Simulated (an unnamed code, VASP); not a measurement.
**Bi2S3: VASP beside the unnamed code**

```xyz
20
Lattice="11.0200 0.0000 0.0000 0.0000 3.9395 0.0000 0.0000 0.0000 10.8308" Properties=species:S:1:pos:R:3 pbc="T T T"
Bi    5.4541    0.9849    3.5104
Bi    0.0559    2.9546    8.9258
Bi   10.9641    0.9849    1.9049
Bi    5.5659    2.9546    7.3203
Bi    3.6578    2.9546    0.3229
Bi    1.8522    0.9849    5.7382
Bi    9.1678    2.9546    5.0925
Bi    7.3622    0.9849   10.5079
S     3.0971    0.9849    2.1157
S     2.4129    2.9546    7.5311
S     8.6071    0.9849    3.2997
S     7.9229    2.9546    8.7151
S     6.0581    2.9546    1.4013
S    10.4719    0.9849    6.8167
S     0.5481    2.9546    4.0141
S     4.9619    0.9849    9.4295
S     4.1517    2.9546    4.7964
S     1.3583    0.9849   10.2118
S     9.6617    2.9546    0.6190
S     6.8683    0.9849    6.0343
```

Alike in both runs: functional LDA; k mesh 2 × 6 × 2; occupations fermi-dirac, width 0.02 eV; no spin polarisation.

The unnamed code relaxed the structure, and its values are those at the end. VASP's run is a single point on that final structure, the one shown.

|  | VASP | unnamed code |
| --- | --- | --- |
| version | VASP 6.6.1 | unnamed code |
| potentials or method | VASP PAW LDA potentials, release 64 (Bi_d, S) | PAW plane waves |
| plane-wave cutoff (eV) | 520 | 420 |
| valence electrons in the cell | 192 | 192 |

The unnamed code gave:

```
gap on the k mesh at the Fermi level (eV) : 1.17
pressure (GPa)                            : 0.0
rms of the force components (eV/Å)        : 0.002
```

Problem. What did VASP give for the same quantities?

Solution. gap on the k mesh at the Fermi level (eV): 1.17; pressure (GPa): 0.0; rms of the force components (eV/Å): 0.006.

The unnamed code warns that its potentials were made for another functional, while VASP's fit it. LDA's correlation is that of Perdew and Zunger in VASP and of Perdew and Wang (1992) in the unnamed code.

Neither program's run includes spin-orbit coupling.

Run times:

|  | VASP | unnamed code |
| --- | --- | --- |
| wall time | not given | 86 s |
| run on | 1 core | 6 threads |
| processor | virtual AMD Turin | Intel Xeon Platinum 8375C (Ice Lake) |
| launch command | `mpirun -np 1 vasp_std > vasp.out` | `dft run input.yaml --threads 6 --pin off --max-ram 14336MiB --backend cpu --events-out ev --progress --plain --runs-dir out` |

Each time is that of a single run on a host shared with other jobs, which can slow it. The unnamed code's time covers its whole relaxation, of 8 steps. The unnamed code was a development build.
